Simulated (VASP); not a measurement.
# CoO (P-6m2) in VASP: a series of runs

Aim: see how the results for CoO move with the level of theory and the settings. Levels: PBE, PBE+D4. Tasks: single point.

Program: VASP 6.6.1. These are calculated values, not measurements. Logs are shortened: lines on timing, memory, paths and dates and some standing lists are left out, and cuts for length are marked.

### 1 The cell of the first run

The structure is hexagonal, space group P-6m2 (No. 187). The conventional cell has a = 2.856 Å, b = 2.856 Å, c = 2.788 Å, α = 90.00°, β = 90.00°, γ = 120.00°. Within 2.9 Å of Co (site symmetry -6m2) lie 6 O at 2.16 Å and 8 Co at 2.79 to 2.86 Å. Within 2.9 Å of O (site symmetry -6m2) lie 6 Co at 2.16 Å and 8 O at 2.79 to 2.86 Å.

### 2 Single point, PBE

INCAR

```
SYSTEM = CoO
PREC = Accurate ; ENCUT = 700
EDIFF = 1E-6 ; ISMEAR = -1
SIGMA = 0.05 ; LREAL = .False.
LASPH = .True. ; NELM = 120
ALGO = Normal ; ISIF = 2
LWAVE = .False. ; LCHARG = .True.
GGA = PE ; LELF = .True.
LVHAR = .True. ; NBANDS = 18
GGA_COMPAT = .False.
```

KPOINTS

```
Automatic mesh
0
Gamma
  11 11 10
  0 0 0
```

POSCAR

```
CoO
1.0
    2.8562992300      0.0000000000      0.0000000000
   -1.4281496100      2.4736276900      0.0000000000
    0.0000000000      0.0000000000      2.7876065300
Co O
1 1
Direct
    0.0000000000      0.0000000000      0.0000000000
    0.6666666667      0.3333333333      0.5000000000
```

Potentials or basis: VASP PAW PBE potentials, release 64 (Co_sv, O).

Run with:

```
> cat potpaw_PBE.64/Co_sv/POTCAR potpaw_PBE.64/O/POTCAR > POTCAR
> mpirun -np 1 vasp_std > vasp.out
```

OUTCAR:

```text
SYSTEM = CoO
   PREC = Accurate
   ENCUT = 700
   EDIFF = 1E-6
   ISMEAR = -1
   LREAL = .False.
   LASPH = .True.
   NELM = 120
   ISIF = 2
   GGA = PE

 ion  position               nearest neighbor table
   1  0.000  0.000  0.000-   2 2.16   2 2.16   2 2.16   2 2.16   2 2.16   2 2.16
   2  0.667  0.333  0.500-   1 2.16   1 2.16   1 2.16   1 2.16   1 2.16   1 2.16

  LATTYP: Found a hexagonal cell.
 ALAT       =     2.8562992300
 C/A-ratio  =     0.9759504539

  Lattice vectors:

 A1 = (   2.8562992300,   0.0000000000,   0.0000000000)
 A2 = (  -1.4281496100,   2.4736276900,   0.0000000000)
 A3 = (   0.0000000000,   0.0000000000,   2.7876065300)

Analysis of symmetry for initial positions (statically):
=====================================================================
 Subroutine PRICEL returns:
 Original cell was already a primitive cell.

 Routine SETGRP: Setting up the symmetry group for a
 hexagonal supercell.

 Subroutine GETGRP returns: Found 12 space group operations
 (whereof 12 operations were pure point group operations)
 out of a pool of 24 trial point group operations.

The static configuration has the point symmetry D_3h.

Analysis of symmetry for dynamics (positions and initial velocities):
=====================================================================
 Subroutine PRICEL returns:
 Original cell was already a primitive cell.

 Routine SETGRP: Setting up the symmetry group for a
 hexagonal supercell.

 Subroutine GETGRP returns: Found 12 space group operations
 (whereof 12 operations were pure point group operations)
 out of a pool of 24 trial point group operations.

The dynamic configuration has the point symmetry D_3h.

 Subroutine INISYM returns: Found 12 space group operations
 (whereof 12 operations are pure point group operations),
 and found     1 'primitive' translations

----------------------------------------------------------------------------------------

                                     Primitive cell

  volume of cell :      19.6956

  direct lattice vectors                    reciprocal lattice vectors
     2.856299230  0.000000000  0.000000000     0.350103375  0.202132277  0.000000000
    -1.428149610  2.473627690  0.000000000     0.000000000  0.404264556  0.000000000
     0.000000000  0.000000000  2.787606530     0.000000000  0.000000000  0.358730685

  length of vectors
     2.856299230  2.856299224  2.787606530     0.404264555  0.404264556  0.358730685

  position of ions in fractional coordinates (direct lattice)
     0.000000000  0.000000000  0.000000000
     0.666666667  0.333333333  0.500000000

  ion indices of the primitive-cell ions
   primitive index   ion index
                 1           1
                 2           2

----------------------------------------------------------------------------------------

 KPOINTS: Automatic mesh

Automatic generation of k-mesh.
 Grid dimensions read from file:
 generate k-points for:   11   11   10

 Generating k-lattice:

  Cartesian coordinates                     Fractional coordinates (reciprocal lattice)
     0.031827580  0.018375662  0.000000000     0.090909091  0.000000000  0.000000000
     0.000000000  0.036751323  0.000000000     0.000000000  0.090909091  0.000000000
     0.000000000  0.000000000  0.035873068     0.000000000  0.000000000  0.100000000

  Length of vectors
     0.036751323  0.036751323  0.035873068

  Shift w.r.t. Gamma in fractional coordinates (k-lattice)
     0.000000000  0.000000000  0.000000000

 Subroutine IBZKPT returns following result:
 ===========================================

 Found     96 irreducible k-points:

 Following reciprocal coordinates:
            Coordinates               Weight
  0.000000  0.000000  0.000000      1.000000
  0.090909  0.000000  0.000000      6.000000
  0.181818  0.000000  0.000000      6.000000
  0.272727  0.000000  0.000000      6.000000
  0.363636 -0.000000  0.000000      6.000000
  0.454545  0.000000  0.000000      6.000000
[... 16 lines left out ...]
  0.090909  0.090909  0.100000     12.000000
  0.181818  0.090909  0.100000     24.000000
 [... further k-points ...]
   k-points           NKPTS =     96   k-points in BZ     NKDIM =     96   number of bands    NBANDS=     18
   number of dos      NEDOS =    301   number of ions     NIONS =      2
   total plane-waves  NPLWV =  18816
   dimension x,y,z NGX =    28 NGY =   28 NGZ =   24
   dimension x,y,z NGXF=    56 NGYF=   56 NGZF=   48
   ions per type =               1   1
   NGX,Y,Z   is equivalent  to a cutoff of  16.30, 16.30, 14.31 a.u.
   NGXF,Y,Z  is equivalent  to a cutoff of  32.59, 32.59, 28.63 a.u.
 SYSTEM =  CoO
   PREC   = accura    normal or accurate (medium, high low for compatibility)
   ISTART =      0    job   : 0-new  1-cont  2-samecut
   ICHARG =      2    charge: 1-file 2-atom 10-const
   ISPIN  =      1    spin polarized calculation?
   LNONCOLLINEAR =      F non collinear calculations
   LSORBIT =      F    spin-orbit coupling
   LASPH  =      T    aspherical Exc in radial PAW
   ENCUT  =  700.0 eV  51.45 Ry    7.17 a.u.   6.16  6.16  6.01*2*pi/ulx,y,z
   NELM   =    120;   NELMIN=  2; NELMDL= -5     # of ELM steps
   EDIFF  = 0.1E-05   stopping-criterion for ELM
   LREAL  =      F    real-space projection
[... 7 lines left out ...]
   TEBEG  =    0.0;   TEEND  =   0.0 temperature during run
   PSTRESS=    0.0 pullay stress
   NELECT =      23.0000    total number of electrons
   NUPDOWN=      -1.0000    fix difference up-down
   EMIN   =  10.00;   EMAX   =-10.00  energy-range for DOS
   EFERMI =   0.00;   METHOD = LEGACY
   ISMEAR =    -1;   SIGMA  =   0.05  broadening in eV -4-tet -1-fermi 0-gaus
   EFERMI_NEDOS =   21; number of points for ismear=-14 and -15
   IALGO  =     38    algorithm
   IMIX   =      4    mixing-type and parameters
     AMIX     =   0.40;   BMIX     =  1.00
     AMIX_MAG =   1.60;   BMIX_MAG =  1.00
  volume/ion in A,a.u.               =       9.85        66.46
  Fermi-wavevector in a.u.,A,eV,Ry     =   1.723962  3.257815 40.437111  2.972044
  Thomas-Fermi vector in A             =   2.799740
   LORBIT       =      0    0 simple, 1 ext, 2 COOP (PROOUT), +10 PAW based schemes
   GGA     = PE    functional components
   LHFCALC =     F    Hartree Fock is set to
   AEXX    =    0.0000 exact exchange contribution
   IVDW    =     0    specifies the selected vdW correction
   LEPSILON=     F    determine dielectric tensor
   LRPA    =     F    only Hartree local field effects (RPA)
 non-spin polarized calculation
  energy-cutoff  :      700.00
  volume of cell :       19.70
 maximum number of plane-waves:       841
 NGX is ok and might be reduce to    28
   NGX = 13   NGY = 13   NGZ = 13

 number of electron      23.0000004 magnetization

 Free energy of the ion-electron system (eV)
  ---------------------------------------------------
  ext. energy  EPLUGINS =         0.00000000
  ---------------------------------------------------
  free energy    TOTEN  =       -12.34767710 eV

  energy without entropy =      -12.30484749  energy(sigma->0) =      -12.32626230

 E-fermi :   8.2706     XC(G=0): -12.6191

 val. band max:        8.2678431778   @ k =   0.2727   0.0000   0.0000
 cond. band min:       8.2712527806   @ k =   0.0909   0.0909   0.2000
 fundamental gap:      0.0034096029
 Fermi energy:         8.2706309246

 k-point     1 :       0.0000    0.0000    0.0000
  band No.  band energies     occupation
      1     -86.4761      2.00000
      2     -49.8395      2.00000
      3     -49.7124      2.00000
      4     -49.7124      2.00000
      5     -11.8168      2.00000
      6       4.3184      2.00000
[... 10 lines left out ...]
     17      24.8508      0.00000
     18      26.6980      0.00000

 k-point     2 :       0.0909    0.0000    0.0000
  band No.  band energies     occupation
      1     -86.4757      2.00000
      2     -49.8391      2.00000
      3     -49.7169      2.00000
      4     -49.7135      2.00000
      5     -11.7392      2.00000
      6       3.9321      2.00000
[... 10 lines left out ...]
     17      24.9753      0.00000
     18      26.5583      0.00000

 k-point     3 :       0.1818    0.0000    0.0000
  band No.  band energies     occupation
      1     -86.4745      2.00000
      2     -49.8378      2.00000
      3     -49.7291      2.00000
      4     -49.7166      2.00000
      5     -11.5241      2.00000
      6       3.0573      2.00000
[... 10 lines left out ...]
     17      25.2482      0.00000
     18      26.2472      0.00000

 k-point     4 :       0.2727    0.0000    0.0000
  band No.  band energies     occupation
      1     -86.4729      2.00000
      2     -49.8359      2.00000
      3     -49.7451      2.00000
      4     -49.7206      2.00000
      5     -11.2252      2.00000
      6       2.1017      2.00000
[... 10 lines left out ...]
     17      25.4493      0.00000
     18      25.9670      0.00000

 k-point     5 :       0.3636   -0.0000    0.0000
  band No.  band energies     occupation
      1     -86.4715      2.00000
      2     -49.8341      2.00000
      3     -49.7598      2.00000
      4     -49.7243      2.00000
      5     -10.9300      2.00000
      6       1.3201      2.00000
[... 10 lines left out ...]
     17      25.4687      0.00000
     18      25.8346      0.00000

 k-point     6 :       0.4545    0.0000    0.0000
  band No.  band energies     occupation
      1     -86.4707      2.00000
      2     -49.8330      2.00000
      3     -49.7686      2.00000
      4     -49.7265      2.00000
      5     -10.7435      2.00000
      6       0.8800      2.00000
[... 307 lines left out ...]
 k-point    21 :       0.3636   -0.0000    0.1000
  band No.  band energies     occupation
      1     -86.4711      2.00000
      2     -49.8391      2.00000
      3     -49.7593      2.00000
      4     -49.7238      2.00000
      5     -10.8824      2.00000
      6       1.4068      2.00000
[... 10 lines left out ...]
     17      25.2178      0.00000
     18      25.2928      0.00000

 k-point    22 :       0.4545    0.0000    0.1000
  band No.  band energies     occupation
      1     -86.4703      2.00000
      2     -49.8381      2.00000
      3     -49.7680      2.00000
      4     -49.7261      2.00000
      5     -10.7025      2.00000
      6       0.9731      2.00000
[... 10 lines left out ...]
     17      25.0471      0.00000
     18      25.1600      0.00000

 k-point    23 :       0.0909    0.0909    0.1000
  band No.  band energies     occupation
      1     -86.4745      2.00000
      2     -49.8433      2.00000
      3     -49.7246      2.00000
      4     -49.7154      2.00000
      5     -11.5236      2.00000
      6       3.3558      2.00000
[... 10 lines left out ...]
     17      25.0124      0.00000
     18      26.8359      0.00000

 k-point    24 :       0.1818    0.0909    0.1000
  band No.  band energies     occupation
      1     -86.4731      2.00000
      2     -49.8415      2.00000
      3     -49.7379      2.00000
      4     -49.7196      2.00000
      5     -11.2740      2.00000
      6       2.5586      2.00000
[... 10 lines left out ...]
     17      24.5194      0.00000
     18      26.9603      0.00000

 [... further k-points ...]

------------------------ aborting loop because EDIFF is reached ----------------------------------------

  FORCE on cell =-STRESS in cart. coord.  units (eV):
  Direction    XX          YY          ZZ          XY          YZ          ZX
  --------------------------------------------------------------------------------------
  -------------------------------------------------------------------------------------
  Total       -2.2398362     -2.2398362     -2.8967689     -0.0000000     -0.0000000      0.0000000
  in kB     -182.2037577   -182.2037571   -235.6432041     -0.0000004     -0.0000000      0.0000000
  external PRESSURE =    -200.0169063 kB  Pullay stress =       0.0000000 kB

 VOLUME and BASIS-vectors are now :
 -----------------------------------------------------------------------------
  energy-cutoff  :      700.00
  volume of cell :       19.70
      direct lattice vectors                 reciprocal lattice vectors
     2.856299230  0.000000000  0.000000000     0.350103375  0.202132277  0.000000000
    -1.428149610  2.473627690  0.000000000     0.000000000  0.404264556  0.000000000
     0.000000000  0.000000000  2.787606530     0.000000000  0.000000000  0.358730685

 POSITION                                       TOTAL-FORCE (eV/Angst)
 -----------------------------------------------------------------------------------
      0.00000      0.00000      0.00000         0.000000     -0.000000      0.000000
      1.42815      0.82454      1.39380        -0.000000      0.000000      0.000000
 -----------------------------------------------------------------------------------
    total drift:                               -0.000000      0.000000      0.000000

  FREE ENERGIE OF THE ION-ELECTRON SYSTEM (eV)
  ---------------------------------------------------
  free  energy   TOTEN  =       -12.3476771009 eV

  energy  without entropy=      -12.3048474917  energy(sigma->0) =      -12.32626230
```

It took 57 s on 1 thread of Intel Xeon Platinum 8375C at 2.90GHz (Ice Lake), shared host; peak memory 0.18 GiB.

Results:

```yaml
Free_energy: -12.3477 eV
Pressure: -20.0 GPa
Band_gap_on_the_k_mesh: zero (an odd number of electrons rules out a gap without spin polarisation)
```

Levels at points of the mesh, in eV from the Fermi level:
```
           k point  band 10  band 11  band 12  band 13  band 14  band 15
(0.00, 0.00, 0.00)    -0.51    -0.51     0.19     0.19     0.98    14.85
(0.00, 0.00, 0.50)    -1.27    -0.43     0.13     0.13     6.88     7.08
```

Caveat: the stress differs along the axes, from -24 to -18 GPa; an odd number of electrons without spin polarisation forces a metal; a magnetic or distorted state may lie lower; the run has no spin polarisation; semilocal functionals often make such compounds metallic where correlation or magnetic order opens a gap, which also shifts bond lengths. With open d or f shells a metallic result of PBE can be an artefact of self-interaction; +U or a hybrid may open a gap.

(Continued in part 2 of 2.)
